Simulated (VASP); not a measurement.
# InP (Imm2) in VASP: settings compared

The runs below take InP through single point, with r2SCAN, PBEsol.

Program: VASP 6.6.1. These are calculated values, not measurements. Logs are shortened: lines on timing, memory, paths and dates and some standing lists are left out, and cuts for length are marked.

**1. The cell of the first run**

The structure is orthorhombic, space group Imm2 (No. 44). Conventional cell: a = 4.119 Å, b = 4.187 Å, c = 5.824 Å, α = 90.00°, β = 90.00°, γ = 90.00°. Within 3.3 Å of In (site symmetry mm2) lie 4 P at 2.53 to 2.54 Å. Within 3.3 Å of P (site symmetry mm2) lie 4 In at 2.53 to 2.54 Å.

**2. Single point, r2SCAN**

Contents of POSCAR:

```
InP
1.0
    2.9122460000     -2.9122460000      0.0000000000
    0.0000000000      0.0000000000      5.8244920000
   -2.9604930000     -2.9604930000      0.0000000000
In P
2 2
Direct
    0.0000000000      0.0014870000      0.0000000000
    0.5000000000      0.5014870000      0.5000000000
    0.0000000000      0.2485130000      0.5000000000
    0.5000000000      0.7485130000      0.0000000000
```

Contents of INCAR.step1:

```
SYSTEM = InP
PREC = Accurate
ENCUT = 440
ISMEAR = -1
SIGMA = 0.05
LREAL = .FALSE.
LASPH = .TRUE.
NELM = 120
NBANDS = 26
GGA = PE
ALGO = Normal
EDIFF = 1E-5
LWAVE = .TRUE.
LCHARG = .FALSE.
GGA_COMPAT = .FALSE.
```

Contents of INCAR.step2:

```
SYSTEM = InP
PREC = Accurate
ENCUT = 440
EDIFF = 1E-6
ISMEAR = -1
SIGMA = 0.05
LREAL = .FALSE.
LASPH = .TRUE.
NELM = 120
ALGO = Normal
ISIF = 2
LWAVE = .FALSE.
LCHARG = .TRUE.
METAGGA = R2SCAN
LMIXTAU = .TRUE.
LELF = .TRUE.
LVHAR = .TRUE.
NBANDS = 26
ISTART = 1
GGA_COMPAT = .FALSE.
```

Contents of KPOINTS:

```
Automatic mesh
0
G
  4 3 4
  0 0 0
```

Potentials or basis: VASP PAW PBE potentials, release 64 (In_d, P).

Started as:

```bash
$ cat potpaw_PBE.64/In_d/POTCAR potpaw_PBE.64/P/POTCAR > POTCAR
$ cp INCAR.step1 INCAR
$ mpirun -np 1 vasp_std > vasp.out
$ cp INCAR.step2 INCAR
$ mpirun -np 1 vasp_std > vasp.out
```

OUTCAR:

```text
SYSTEM = InP
   PREC = Accurate
   ENCUT = 440
   EDIFF = 1E-6
   ISMEAR = -1
   LREAL = .FALSE.
   LASPH = .TRUE.
   NELM = 120
   ISIF = 2
   METAGGA = R2SCAN
   ISTART = 1

 ion  position               nearest neighbor table
   1  0.000  0.001  0.000-   4 2.53   4 2.53   3 2.54   3 2.54
   2  0.500  0.501  0.500-   3 2.53   3 2.53   4 2.54   4 2.54
   3  0.000  0.249  0.500-   2 2.53   2 2.53   1 2.54   1 2.54
   4  0.500  0.749  0.000-   1 2.53   1 2.53   2 2.54   2 2.54

  LATTYP: Found a simple orthorhombic cell.
 ALAT       =     4.1185377902
 B/A-ratio  =     1.0165669384
 C/A-ratio  =     1.4142135624

  Lattice vectors:

 A1 = (  -2.9122460000,   2.9122460000,   0.0000000000)
 A2 = (  -2.9604930000,  -2.9604930000,   0.0000000000)
 A3 = (   0.0000000000,   0.0000000000,   5.8244920000)

Analysis of symmetry for initial positions (statically):
=====================================================================
 Subroutine PRICEL returns following result:

  LATTYP: Found a body centered orthorhombic cell.
 ALAT       =     4.1185377902
 B/A-ratio  =     1.0165669384
 C/A-ratio  =     1.4142135624

  Lattice vectors:

 A1 = (  -0.0241235000,  -2.9363695000,   2.9122460000)
 A2 = (   0.0241235000,   2.9363695000,   2.9122460000)
 A3 = (  -2.9363695000,  -0.0241235000,  -2.9122460000)

   2 primitive cells build up your supercell.

 Routine SETGRP: Setting up the symmetry group for a
 simple orthorhombic supercell.

 Subroutine GETGRP returns: Found  4 space group operations
 (whereof  4 operations were pure point group operations)
 out of a pool of  8 trial point group operations.

The static configuration has the point symmetry C_2v.

Analysis of symmetry for dynamics (positions and initial velocities):
=====================================================================
 Subroutine PRICEL returns following result:

  LATTYP: Found a body centered orthorhombic cell.
 ALAT       =     4.1185377902
 B/A-ratio  =     1.0165669384
 C/A-ratio  =     1.4142135624

  Lattice vectors:

 A1 = (  -0.0241235000,  -2.9363695000,   2.9122460000)
[... 94 lines left out ...]
   NGXF,Y,Z  is equivalent  to a cutoff of  22.60, 22.83, 23.82 a.u.
 SYSTEM =  InP
   PREC   = accura    normal or accurate (medium, high low for compatibility)
   ISTART =      1    job   : 0-new  1-cont  2-samecut
   ICHARG =      0    charge: 1-file 2-atom 10-const
   ISPIN  =      1    spin polarized calculation?
   LNONCOLLINEAR =      F non collinear calculations
   LSORBIT =      F    spin-orbit coupling
   LASPH  =      T    aspherical Exc in radial PAW
   ENCUT  =  440.0 eV  32.34 Ry    5.69 a.u.   7.04  9.96  7.16*2*pi/ulx,y,z
   NELM   =    120;   NELMIN=  2; NELMDL=  0     # of ELM steps
   EDIFF  = 0.1E-05   stopping-criterion for ELM
   LREAL  =      F    real-space projection
   EDIFFG = 0.1E-04   stopping-criterion for IOM
   NSW    =      0    number of steps for IOM
   IBRION =     -1    ionic relax: 0-MD 1-quasi-New 2-CG
   NFREE  =      0    steps in history (QN), initial steepest desc. (CG)
   ISIF   =      2    stress and relaxation
   ISYM   =      2    0-nonsym 1-usesym 2-fastsym
   POTIM  = 0.5000    time-step for ionic-motion
   TEBEG  =    0.0;   TEEND  =   0.0 temperature during run
   PSTRESS=    0.0 pullay stress
   NELECT =      36.0000    total number of electrons
   NUPDOWN=      -1.0000    fix difference up-down
   EMIN   =  10.00;   EMAX   =-10.00  energy-range for DOS
   EFERMI =   0.00;   METHOD = LEGACY
   ISMEAR =    -1;   SIGMA  =   0.05  broadening in eV -4-tet -1-fermi 0-gaus
   EFERMI_NEDOS =   21; number of points for ismear=-14 and -15
   IALGO  =     38    algorithm
   IMIX   =      4    mixing-type and parameters
     AMIX     =   0.40;   BMIX     =  1.00
     AMIX_MAG =   1.60;   BMIX_MAG =  1.00
  volume/ion in A,a.u.               =      25.11       169.44
  Fermi-wavevector in a.u.,A,eV,Ry     =   1.162918  2.197596 18.400211  1.352377
  Thomas-Fermi vector in A             =   2.299473
   LORBIT       =      0    0 simple, 1 ext, 2 COOP (PROOUT), +10 PAW based schemes
   METAGGA = R2SCAN    functional components
   LHFCALC =     F    Hartree Fock is set to
   AEXX    =    0.0000 exact exchange contribution
   IVDW    =     0    specifies the selected vdW correction
   LEPSILON=     F    determine dielectric tensor
   LRPA    =     F    only Hartree local field effects (RPA)
 non-spin polarized calculation
  energy-cutoff  :      440.00
  volume of cell :      100.43
 maximum number of plane-waves:      2122
   NGX = 15   NGY = 19   NGZ = 15

 number of electron      35.9999984 magnetization

 Free energy of the ion-electron system (eV)
  ---------------------------------------------------
  ext. energy  EPLUGINS =         0.00000000
  ---------------------------------------------------
  free energy    TOTEN  =       -64.50980130 eV

  energy without entropy =      -64.50980043  energy(sigma->0) =      -64.50980086

 E-fermi :   5.6724     XC(G=0):  -9.8888

 val. band max:        5.0940605648   @ k =   0.0000   0.0000   0.0000
 cond. band min:       6.2223624971   @ k =   0.0000   0.0000   0.0000
 fundamental gap:      1.1283019323
 Fermi energy:         5.6723939196

 k-point     1 :       0.0000    0.0000    0.0000
  band No.  band energies     occupation
      1      -9.8299      2.00000
      2      -9.6265      2.00000
      3      -9.6247      2.00000
      4      -9.6198      2.00000
      5      -9.5142      2.00000
      6      -9.5071      2.00000
[... 511 lines left out ...]
     25      12.6530      0.00000
     26      12.6530      0.00000

------------------------ aborting loop because EDIFF is reached ----------------------------------------

  FORCE on cell =-STRESS in cart. coord.  units (eV):
  Direction    XX          YY          ZZ          XY          YZ          ZX
  --------------------------------------------------------------------------------------
  -------------------------------------------------------------------------------------
  Total        1.1622917      1.1622917      1.0646911     -0.4838393      0.0000000      0.0000000
  in kB       18.5415298     18.5415298     16.9845503     -7.7184768      0.0000000      0.0000000
  external PRESSURE =      18.0225366 kB  Pullay stress =       0.0000000 kB

 VOLUME and BASIS-vectors are now :
 -----------------------------------------------------------------------------
  energy-cutoff  :      440.00
  volume of cell :      100.43
      direct lattice vectors                 reciprocal lattice vectors
     2.912246000 -2.912246000  0.000000000     0.171688793 -0.171688793  0.000000000
     0.000000000  0.000000000  5.824492000     0.000000000  0.000000000  0.171688793
    -2.960493000 -2.960493000  0.000000000    -0.168890789 -0.168890789  0.000000000

 POSITION                                       TOTAL-FORCE (eV/Angst)
 -----------------------------------------------------------------------------------
      0.00000      0.00000      0.00866         0.000000     -0.000000     -0.000923
     -0.02412     -2.93637      2.92091         0.000000     -0.000000     -0.000923
     -1.48025     -1.48025      1.44746        -0.000000      0.000000      0.000923
      1.45612     -1.45612      4.35971        -0.000000      0.000000      0.000923
 -----------------------------------------------------------------------------------
    total drift:                               -0.000003     -0.000003      0.002635

  FREE ENERGIE OF THE ION-ELECTRON SYSTEM (eV)
  ---------------------------------------------------
  free  energy   TOTEN  =       -64.5098012962 eV

  energy  without entropy=      -64.5098004293  energy(sigma->0) =      -64.50980086
```

Run time: 2.4 min. Hardware: 1 thread of Intel Xeon 8481C, shared host; peak memory 0.2 GiB.

What came out:

* Free energy: -64.5098 eV
* Pressure: 1.8 GPa
* Band gap on the k mesh: 1.13 eV

Levels at points of the mesh, in eV from the valence-band top:
| k point | band 14 | band 15 | band 16 | band 17 | band 18 | band 19 | band 20 | band 21 | band 22 | band 23 |
| --- | --- | --- | --- | --- | --- | --- | --- | --- | --- | --- |
| (0.00, 0.00, 0.00) | -2.59 | -2.41 | -0.11 | -0.02 | 0.00 | 1.13 | 1.88 | 2.49 | 4.30 | 4.39 |
| (0.50, 0.00, 0.00) | -4.89 | -2.93 | -2.93 | -1.21 | -1.21 | 3.19 | 3.19 | 5.39 | 5.39 | 5.93 |
| (0.00, 0.00, 0.50) | -4.92 | -2.96 | -2.96 | -1.08 | -1.08 | 3.42 | 3.42 | 5.42 | 5.42 | 6.04 |
| (0.50, 0.00, 0.50) | -5.95 | -2.45 | -2.45 | -2.44 | -2.44 | 1.96 | 1.96 | 2.52 | 2.52 | 9.77 |

Caveat: the PAW data sets were made with another functional, which shifts forces and pressure a little; spin-orbit coupling is left out, which moves the levels of the heavy elements.

**3. Single point, PBEsol**

Contents of INCAR:

```
ALGO     = Normal         # electronic algorithm
EDIFF    = 1E-6           # SCF threshold, eV
ENCUT    = 400            # plane-wave cutoff, eV
GGA      = PS             # functional
GGA_COMPAT= False        
ISIF     = 2              # what is computed and relaxed
ISMEAR   = -1             # smearing method
LASPH    = True           # aspherical terms in the spheres
LCHARG   = True           # write CHGCAR
LELF     = True           # ELF
LREAL    = False          # projectors in reciprocal space
LVHAR    = True         
LWAVE    = False          # write WAVECAR
NBANDS   = 26             # bands
NELM     = 120            # most SCF steps
PREC     = Accurate       # precision mode
SIGMA    = 0.05           # smearing width, eV
```

Contents of KPOINTS:

```
k-points
0
Gamma
  6 4 6
```

Changes to POSCAR since step 2:

```diff
@@ -4,3 +4,3 @@
     0.0000000000      0.0000000000      5.8244920000
-   -2.9604930000     -2.9604930000      0.0000000000
+   -2.9604926830     -2.9604926830      0.0000000000
 In P
```

Potentials or basis: VASP PAW PBE potentials, release 64 (In_d, P).

Started as:

```bash
$ cat potpaw_PBE.64/In_d/POTCAR potpaw_PBE.64/P/POTCAR > POTCAR
$ mpirun -np 1 vasp_std > vasp.out
```

OUTCAR:

```text
EDIFF = 1E-6
   ENCUT = 400
   GGA = PS
   ISIF = 2
   ISMEAR = -1
   LASPH = True
   LREAL = False
   NELM = 120
   PREC = Accurate

 ion  position               nearest neighbor table
   1  0.000  0.001  0.000-   4 2.53   4 2.53   3 2.54   3 2.54
   2  0.500  0.501  0.500-   3 2.53   3 2.53   4 2.54   4 2.54
   3  0.000  0.249  0.500-   2 2.53   2 2.53   1 2.54   1 2.54
   4  0.500  0.749  0.000-   1 2.53   1 2.53   2 2.54   2 2.54

  LATTYP: Found a simple orthorhombic cell.
 ALAT       =     4.1185377902
 B/A-ratio  =     1.0165668295
 C/A-ratio  =     1.4142135624

  Lattice vectors:

 A1 = (  -2.9122460000,   2.9122460000,   0.0000000000)
 A2 = (  -2.9604926830,  -2.9604926830,   0.0000000000)
 A3 = (   0.0000000000,   0.0000000000,   5.8244920000)

Analysis of symmetry for initial positions (statically):
=====================================================================
 Subroutine PRICEL returns following result:

  LATTYP: Found a body centered orthorhombic cell.
 ALAT       =     4.1185377902
 B/A-ratio  =     1.0165668295
 C/A-ratio  =     1.4142135624

  Lattice vectors:

 A1 = (  -0.0241233415,  -2.9363693415,   2.9122460000)
 A2 = (   0.0241233415,   2.9363693415,   2.9122460000)
 A3 = (  -2.9363693415,  -0.0241233415,  -2.9122460000)

   2 primitive cells build up your supercell.

 Routine SETGRP: Setting up the symmetry group for a
 simple orthorhombic supercell.

 Subroutine GETGRP returns: Found  4 space group operations
 (whereof  4 operations were pure point group operations)
 out of a pool of  8 trial point group operations.

The static configuration has the point symmetry C_2v.

Analysis of symmetry for dynamics (positions and initial velocities):
=====================================================================
 Subroutine PRICEL returns following result:

  LATTYP: Found a body centered orthorhombic cell.
[... 130 lines left out ...]
   NELECT =      36.0000    total number of electrons
   NUPDOWN=      -1.0000    fix difference up-down
   EMIN   =  10.00;   EMAX   =-10.00  energy-range for DOS
   EFERMI =   0.00;   METHOD = LEGACY
   ISMEAR =    -1;   SIGMA  =   0.05  broadening in eV -4-tet -1-fermi 0-gaus
   EFERMI_NEDOS =   21; number of points for ismear=-14 and -15
   IALGO  =     38    algorithm
   IMIX   =      4    mixing-type and parameters
     AMIX     =   0.40;   BMIX     =  1.00
     AMIX_MAG =   1.60;   BMIX_MAG =  1.00
  volume/ion in A,a.u.               =      25.11       169.44
  Fermi-wavevector in a.u.,A,eV,Ry     =   1.162918  2.197596 18.400213  1.352377
  Thomas-Fermi vector in A             =   2.299473
   LORBIT       =      0    0 simple, 1 ext, 2 COOP (PROOUT), +10 PAW based schemes
   GGA     = PS    functional components
   LHFCALC =     F    Hartree Fock is set to
   AEXX    =    0.0000 exact exchange contribution
   IVDW    =     0    specifies the selected vdW correction
   LEPSILON=     F    determine dielectric tensor
   LRPA    =     F    only Hartree local field effects (RPA)
 non-spin polarized calculation
  energy-cutoff  :      400.00
  volume of cell :      100.43
 maximum number of plane-waves:      1868
 NGX is ok and might be reduce to    28
   NGX = 13   NGY = 19   NGZ = 13

 number of electron      35.9999979 magnetization

 Free energy of the ion-electron system (eV)
  ---------------------------------------------------
  ext. energy  EPLUGINS =         0.00000000
  ---------------------------------------------------
  free energy    TOTEN  =       -18.29659924 eV

  energy without entropy =      -18.29655618  energy(sigma->0) =      -18.29657771

 E-fermi :   5.4692     XC(G=0):  -9.4891

 val. band max:        5.1620105058   @ k =   0.0000   0.0000   0.0000
 cond. band min:       5.7404743015   @ k =   0.0000   0.0000   0.0000
 fundamental gap:      0.5784637957
 Fermi energy:         5.4691844304

 k-point     1 :       0.0000    0.0000    0.0000
  band No.  band energies     occupation
      1      -9.2269      2.00000
      2      -9.0383      2.00000
      3      -9.0377      2.00000
      4      -9.0343      2.00000
      5      -8.9371      2.00000
      6      -8.9327      2.00000
[... 685 lines left out ...]
     25      12.2232      0.00000
     26      12.2232      0.00000

 [... further k-points ...]
[... 5 lines left out ...]
  --------------------------------------------------------------------------------------
  -------------------------------------------------------------------------------------
  Total        0.4082150      0.4082150      0.5529072     -0.4432131      0.0000000      0.0000000
  in kB        6.5120749      6.5120749      8.8202867     -7.0703856      0.0000000      0.0000000
  external PRESSURE =       7.2814789 kB  Pullay stress =       0.0000000 kB

 VOLUME and BASIS-vectors are now :
 -----------------------------------------------------------------------------
  energy-cutoff  :      400.00
  volume of cell :      100.43
      direct lattice vectors                 reciprocal lattice vectors
     2.912246000 -2.912246000  0.000000000     0.171688793 -0.171688793  0.000000000
     0.000000000  0.000000000  5.824492000     0.000000000  0.000000000  0.171688793
    -2.960492683 -2.960492683  0.000000000    -0.168890808 -0.168890808  0.000000000

 POSITION                                       TOTAL-FORCE (eV/Angst)
 -----------------------------------------------------------------------------------
      0.00000      0.00000      0.00866        -0.000000     -0.000000     -0.001822
     -0.02412     -2.93637      2.92091        -0.000000     -0.000000     -0.001822
     -1.48025     -1.48025      1.44746         0.000000      0.000000      0.001822
      1.45612     -1.45612      4.35971         0.000000      0.000000      0.001822
 -----------------------------------------------------------------------------------
    total drift:                               -0.000003     -0.000003      0.002028

  FREE ENERGIE OF THE ION-ELECTRON SYSTEM (eV)
  ---------------------------------------------------
  free  energy   TOTEN  =       -18.2965992384 eV

  energy  without entropy=      -18.2965561849  energy(sigma->0) =      -18.29657771
```

OSZICAR:

```text
N       E                     dE             d eps       ncg     rms          rms(c)
DAV:   1     0.276826155875E+03    0.27683E+03   -0.14158E+04  2496   0.130E+03
DAV:   2     0.787297557742E+01   -0.26895E+03   -0.26061E+03  2560   0.340E+02
DAV:   3    -0.180544083727E+02   -0.25927E+02   -0.25632E+02  3182   0.125E+02
DAV:   4    -0.190573326446E+02   -0.10029E+01   -0.10007E+01  3022   0.255E+01
DAV:   5    -0.191130015107E+02   -0.55669E-01   -0.55658E-01  3892   0.526E+00    0.784E+00
DAV:   6    -0.183616178389E+02    0.75138E+00   -0.12696E+00  3452   0.166E+01    0.449E+00
DAV:   7    -0.183043517968E+02    0.57266E-01   -0.54803E-01  3892   0.474E+00    0.153E+00
DAV:   8    -0.182969220523E+02    0.74297E-02   -0.64830E-02  3750   0.285E+00    0.607E-01
DAV:   9    -0.182963504500E+02    0.57160E-03   -0.68127E-03  3846   0.118E+00    0.214E-01
DAV:  10    -0.182965319372E+02   -0.18149E-03   -0.56348E-04  2794   0.140E-01    0.151E-01
DAV:  11    -0.182965974861E+02   -0.65549E-04   -0.38784E-04  2924   0.208E-01    0.122E-01
DAV:  12    -0.182965995879E+02   -0.21018E-05   -0.47031E-05  2974   0.466E-02    0.388E-02
DAV:  13    -0.182965992384E+02    0.34942E-06   -0.35203E-06  2848   0.954E-03
   1 F= -.18296599E+02 E0= -.18296578E+02  d E =-.430536E-04
```

It took 81 s on 1 thread of Intel Xeon 8481C, shared host; peak memory 0.22 GiB.

Results:

```
Free energy            : -18.2966 eV
Pressure               : 0.7 GPa
Band gap on the k mesh : 0.58 eV
```

Caveat: semilocal functionals underestimate gaps, and a narrow one can read as zero; the PAW data sets were made with another functional, which shifts forces and pressure a little; spin-orbit coupling is left out, which moves the levels of the heavy elements.

(Part 1 of 2 ends here.)
